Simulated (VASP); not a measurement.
Input of a VASP 6.6.1 run:

INCAR

```
PREC     = Accurate       # precision mode
ENCUT    = 520            # plane-wave cutoff, eV
EDIFF    = 1E-6           # SCF threshold, eV
ISMEAR   = 0              # smearing method
SIGMA    = 0.05           # smearing width, eV
LREAL    = F              # projectors in reciprocal space
LASPH    = T              # aspherical terms in the spheres
NELM     = 150            # most SCF steps
ALGO     = Normal         # electronic algorithm
ISIF     = 2              # what is computed and relaxed
LWAVE    = F              # write WAVECAR
LCHARG   = F              # write CHGCAR
ISPIN    = 2              # spin polarisation
MAGMOM   = 0 0 0 0 0 0 2  # initial moments
LORBIT   = 11             # projections on sites
LDIPOL   = T            
IDIPOL   = 3            
DIPOL    = 0.5 0.5 0.474
GGA      = PS             # functional
IBRION   = 2              # ionic algorithm
NSW      = 90             # ionic steps
EDIFFG   = -0.03          # ionic threshold
KPAR     = 4
```

File KPOINTS:

```
Automatic mesh
0
Gamma
  9 9 1
```

POSCAR

```
Si6C
1.0
    3.8248883485      0.0000000000      0.0000000000
   -1.9124441742      3.3124504764      0.0000000000
    0.0000000000      0.0000000000     26.1211317360
Si C
6 1
Selective dynamics
Direct
    0.6666666667      0.3333333333      0.3254070339  F F F
    0.3333333333      0.6666666667      0.3559122530  F F F
    0.3333333333      0.6666666667      0.4464642100  F F F
    0.6666666667      0.3333333333      0.4756407796  T T T
    0.6666666667      0.3333333333      0.5672640784  T T T
    0.3333333333      0.6666666667      0.5929366659  T T T
    0.0000000000      0.0000000000      0.5561848126  T T T
```

Potentials or basis: VASP PAW PBE potentials, release 64 (Si, C).

Launch:

```console
$ cat potpaw_PBE.64/Si/POTCAR potpaw_PBE.64/C/POTCAR > POTCAR
$ mpirun -np 4 vasp_std > vasp.out
```

Task: Estimate the site moments.

Result: Si -0.20, -0.02, -0.04, -0.01, -0.00 (each value once); C -0.01 μB.

Task: Estimate the energy gained by relaxing.

Result: 113.8 meV/atom.

Task: Estimate the net moment.

Result: -0.84 μB per cell.

The path:
```tsv
step	energy change (eV)	largest force on free atoms (eV/Å)	pressure (GPa)
1	0.0000	1.0509	0.13
2	-0.0970	1.0072	0.01
3	-0.2554	1.2053	-0.20
4	0.3237	6.1775	-0.02
5	-0.2649	1.4215	-0.23
6	-0.3350	1.0361	-0.40
7	-0.4349	0.5789	-0.82
8	-0.4365	0.5943	-0.89
9	-0.4523	0.5844	-0.91
10	-0.4973	0.6115	-0.98
11	-0.5828	0.6378	-1.13
12	-0.6912	1.0692	-1.40
13	-0.7007	1.2251	-1.51
14	-0.7141	1.1586	-1.54
15	-0.7463	0.9519	-1.63
16	-0.7761	0.5070	-1.80
17	-0.7766	0.4318	-1.83
18	-0.7802	0.3736	-1.82
19	-0.7882	0.1871	-1.81
20	-0.7913	0.2178	-1.76
21	-0.7924	0.1273	-1.78
22	-0.7936	0.1045	-1.79
23	-0.7947	0.1042	-1.81
24	-0.7953	0.0645	-1.83
25	-0.7955	0.0384	-1.85
26	-0.7957	0.0374	-1.86
27	-0.7959	0.0721	-1.89
28	-0.7960	0.0647	-1.89
29	-0.7963	0.0424	-1.91
30	-0.7965	0.0690	-1.94
31	-0.7967	0.0557	-1.95
32	-0.7969	0.0273	-1.98
```

Caveat: a moment this small can come from the mesh or the smearing; the PAW data sets were made with another functional, which shifts forces and pressure a little.

Cost: the PBEsol relaxation behind this (7 atoms in its input) took 34 min of wall time on 4 MPI ranks of Intel Xeon 6975P-C (Granite Rapids). The host was shared with other jobs.
